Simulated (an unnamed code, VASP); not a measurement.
**Zr in VASP and in the unnamed code**

Contents of INCAR:

```
SYSTEM = Zr
ALGO = Normal
EDIFF = 1E-8
ENCUT = 520
GGA = CA
ISIF = 2
ISMEAR = -1
LASPH = .TRUE.
LCHARG = .FALSE.
LEFG = .TRUE.
LREAL = .FALSE.
LWAVE = .FALSE.
NBANDS = 12
NELM = 60
PREC = Accurate
SIGMA = 0.03
```

The input KPOINTS:

```
k-points
0
G
  16 16 16
  0 0 0
```

File POSCAR:

```
Zr
1.0
   -1.7919000000      1.8100000000      1.8100000000
    1.8100000000     -1.7919000000      1.8100000000
    1.8100000000      1.8100000000     -1.7919000000
Zr
1
Direct
    0.0000000000      0.0000000000      0.0000000000
```

Input for the unnamed code:

```yaml
crystal:
  lattice:
    - [-1.7919, 1.81, 1.81]
    - [1.81, -1.7919, 1.81]
    - [1.81, 1.81, -1.7919]
  atoms:
    - { symbol: Zr, position: [0.0, 0.0, 0.0] }
kpoints:
  mp_grid: { grid: [16, 16, 16] }
scf:
  occupations: { method: fermi_dirac, width: 0.03 }
hamiltonian:
  xc: lda
  pseudopotentials: { kind: all_electron, datasets: crystal }
output:
  forces: true
  stress: true
  eigenvalues: true
  efg: { contact_densities: true }
```

Change from the starting cell: equal xy, yz and zx shear strains of +1 %, crystal datasets.

Alike in both runs: task electric field gradients; functional LDA; k mesh 16 × 16 × 16; occupations fermi-dirac, width 0.03 eV; no spin polarisation.

|  | VASP | unnamed code |
| --- | --- | --- |
| version | VASP 6.6.1 | unnamed code |
| potentials or method | VASP PAW LDA potentials, release 64 (Zr_sv), cutoff 520 eV | all-electron PAW with datasets made for the crystal, scalar-relativistic |

```tsv
	VASP	unnamed code	unnamed code less VASP
pressure (GPa)	-9.5	-9.5	-0.05
traceless stress, the component that is largest in VASP (GPa)	-0.25	-0.24	+0.001
size of Vzz on the site where it differs most (V/Å²)	9.9	9.2	-0.70
```

LDA's correlation is that of Perdew and Zunger in VASP and of Perdew and Wang (1992) in the unnamed code. The unnamed code ran all-electron here, and VASP with PAW potentials.

Cost of the runs:

- unnamed code: 14 s of wall time on 1 thread of an Arm Neoverse V2, started by `dft run input.yaml --threads 1 --pin off --max-ram 3072MiB --backend cpu --events-out ev --progress --plain --runs-dir out`.

Each run was timed once on a shared host, so it is rough. A time includes anything else that the run computed. The unnamed code was a development build. These times show the scale of the cost.
